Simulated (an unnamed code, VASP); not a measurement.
Two plane-wave programs on TiO

The input INCAR:

```
  ALGO = Normal
  EDIFF = 1E-6
  ENCUT = 600
  GGA = PE
  GGA_COMPAT = F
  ISIF = 2
  ISMEAR = -1
  ISPIN = 2
  LASPH = T
  LCHARG = T
  LELF = T
  LMAXMIX = 4
  LORBIT = 11
  LREAL = F
  LVHAR = T
  LWAVE = F
  MAGMOM = 1 -1 -1 1 0 0 0 0
  NBANDS = 50
  NELM = 200
  PREC = Accurate
  SIGMA = 0.1
```

KPOINTS

```
k-points
0
Gamma
  1 1 1
```

File POSCAR:

```
TiO
1.0
    5.3236473333      0.0000000000      0.0000000000
    0.0000000000      5.3236473333      0.0000000000
    0.0000000000      0.0000000000      2.6618236666
Ti O
4 4
Direct
   -0.0038039220      0.0072549020      0.0152549020
   -0.0018431370      0.4926666670      0.0187058820
    0.4913333330      0.0017647060      0.0161960780
    0.4958823530      0.4937647060      0.0177647060
    0.2465882350      0.2453333330      0.5230196080
    0.2598431370      0.7509803920      0.5273333330
    0.7513725490      0.2555294120      0.5233333330
    0.7461960780      0.7514509800      0.5123529410
```

Input for the unnamed code:

```yaml
crystal:
  lattice:
    - [5.323647333273, 0.0, 0.0]
    - [0.0, 5.323647333273, 0.0]
    - [0.0, 0.0, 2.661823666637]
  atoms:
    - { symbol: Ti, position: [-0.003803922, 0.007254902, 0.015254902], spin: 1.0 }
    - { symbol: O, position: [0.246588235, 0.245333333, 0.523019608] }
    - { symbol: Ti, position: [-0.001843137, 0.492666667, 0.018705882], spin: -1.0 }
    - { symbol: O, position: [0.259843137, 0.750980392, 0.527333333] }
    - { symbol: Ti, position: [0.491333333, 0.001764706, 0.016196078], spin: -1.0 }
    - { symbol: O, position: [0.751372549, 0.255529412, 0.523333333] }
    - { symbol: Ti, position: [0.495882353, 0.493764706, 0.017764706], spin: 1.0 }
    - { symbol: O, position: [0.746196078, 0.75145098, 0.512352941] }
hamiltonian:
  xc: pbe
  pseudopotentials: { kind: paw }
kpoints:
  mp_grid: { grid: [1, 1, 1], shift: [0, 0, 0] }
magnetization:
  spin_polarized: true
scf:
  occupations: { method: fermi_dirac }
```

Alike in both runs: task single point; functional PBE; k mesh 1 × 1 × 1; collinear spin.

|  | VASP | unnamed code |
| --- | --- | --- |
| version | VASP 6.6.1 | unnamed-code development build ahead of 0.2.0 |
| potentials or method | VASP PAW PBE potentials, release 64 (Ti_sv, O) | PAW (an earlier, plane waves, scalar-relativistic |
| plane-wave cutoff (eV) | 600 | 930 |
| occupations | fermi-dirac, width 0.1 eV | fermi-dirac |

|  | VASP | unnamed code | unnamed code less VASP |
| --- | --- | --- | --- |
| net moment per atom (μB) | 0.00 | 0.00 | +0.001 |
| size of the moment on the site where the two differ most (μB) | 0.21 | 0.30 | +0.087 |

Site moments also hang on the region over which each program counts them. The unnamed code's warnings: seeded moment not kept, stability check not made.

The k mesh is coarse, so the values compare programs but aren't converged.
